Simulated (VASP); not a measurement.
Cr5Ru:

```
Cr Ru
1.0
     0.00000    3.23951    3.23951
     3.23951    0.00000    3.23951
     3.23951    3.23951    0.00000
Cr Ru
5 1
Direct
  0.62500 0.62500 0.62500
  0.12500 0.62500 0.62500
  0.62500 0.62500 0.12500
  0.62500 0.12500 0.62500
  0.25000 0.25000 0.25000
  0.00000 0.00000 0.00000
```

| Property | Result |
| --- | --- |
| Program | VASP 6.6.1 |
| Task | relaxation of cell and atoms |
| Functional | PBE |
| Potentials or basis | VASP PAW PBE potentials, release 64 (Cr_pv, Ru_pv) |
| Cutoff | 600 eV |
| k mesh | 5 × 5 × 5 |
| Occupations | fermi-dirac, width 0.1 eV |
| Spin | no spin polarisation |

At the start: pressure 22.0 GPa; volume 11.33 Å³/atom.

Q: How do energy, volume and symmetry change on relaxing?

A: Over 9 steps the energy falls by 58.9 meV/atom and the volume is 12.21 Å³/atom (+7.8 %); space group F-43m (No. 216, to 0.1 Å) before and after.

Step by step:
```
step  energy change (eV)  largest force (eV/Å)  pressure (GPa)  volume (Å³)
   1              0.0000                0.6144           22.00        67.99
   2              0.6880                0.3522          -25.76        84.48
   3             -0.3528                0.0293           -0.90        73.55
   4             -0.3535                0.0451           -0.17        73.33
   5             -0.3534                0.0532            0.16        73.22
   6             -0.3535                0.0256            0.36        73.18
   7             -0.3535                0.0058            0.29        73.20
   8             -0.3535                0.0158           -0.30        73.37
   9             -0.3536                0.0031            0.01        73.28
```

Final structure:
```
Cr Ru
1.0
     0.00000    3.32133    3.32133
     3.32133    0.00000    3.32133
     3.32133    3.32133    0.00000
Cr Ru
5 1
Direct
  0.62388 0.62388 0.62388
  0.12837 0.62388 0.62388
  0.62388 0.62388 0.12837
  0.62388 0.12837 0.62388
  0.25000 0.25000 0.25000
  0.00000 0.00000 0.00000
```

Caveat: the run has no spin polarisation.

Time and hardware: the PBE cell relaxation behind this (6 atoms in its input) took 5.8 min of wall time on one MPI rank of Intel Xeon Platinum 8259CL (Skylake/Cascade Lake). Command: `mpirun -np 1 vasp_std > vasp.out`. The host was shared with other jobs.
